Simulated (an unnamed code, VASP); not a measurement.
## One calculation of La, two programs

```
CELL_PARAMETERS angstrom
3.76228 0.00000 0.00000
-1.88114 3.25823 0.00000
0.00000 0.00000 18.25864
ATOMIC_POSITIONS crystal
La 0.66667 0.33333 0.91724
La 0.00000 0.00000 0.25000
La 0.66667 0.33333 0.58276
La 0.33333 0.66667 0.41724
La 0.00000 0.00000 0.75000
La 0.33333 0.66667 0.08276
```

Alike in both runs: task single point; functional PBE; k mesh 6 × 6 × 1; occupations gaussian, width 0.1 eV; no spin polarisation.

```csv
,VASP,unnamed code
version,VASP 6.6.1,unnamed code
potentials or method,"VASP PAW PBE potentials, release 64 (La)","scalar-relativistic, plane waves, PAW"
plane-wave cutoff (eV),520,420
valence electrons in the cell,66,66
```

```tsv
	VASP	unnamed code	unnamed code less VASP
gap on the k mesh at the Fermi level (eV)	none	none	-
pressure (GPa)	-0.2	-0.2	-0.07
traceless stress, the component that is largest in VASP (GPa)	-0.44	-0.44	-0.002
rms of the force components (eV/Å)	0.004	0.003	-0.0009
```

Atom by atom the forces differ by 0.001 eV/Å (rms over components). A gap of «none» marks a metal or a gap that the smearing closes.

Neither program's run includes spin-orbit coupling.

Time and hardware:

|  | VASP | unnamed code |
| --- | --- | --- |
| wall time | not given | 9.6 s |
| run on | 1 core | 1 thread |
| processor | Intel Xeon 6975P-C (Granite Rapids) | Intel Xeon at 2.5 GHz (Skylake/Cascade Lake) |
| launch command | `mpirun -np 1 vasp_std > vasp.out` | `dft run input.yaml --threads 1 --pin off --max-ram 2560MiB --backend cpu --events-out ev --progress --plain --runs-dir out` |

Each run was timed once on a host shared with other jobs, which can slow it. A run may also have computed things that aren't shown. The unnamed code was a development build. These times show the scale of the cost.
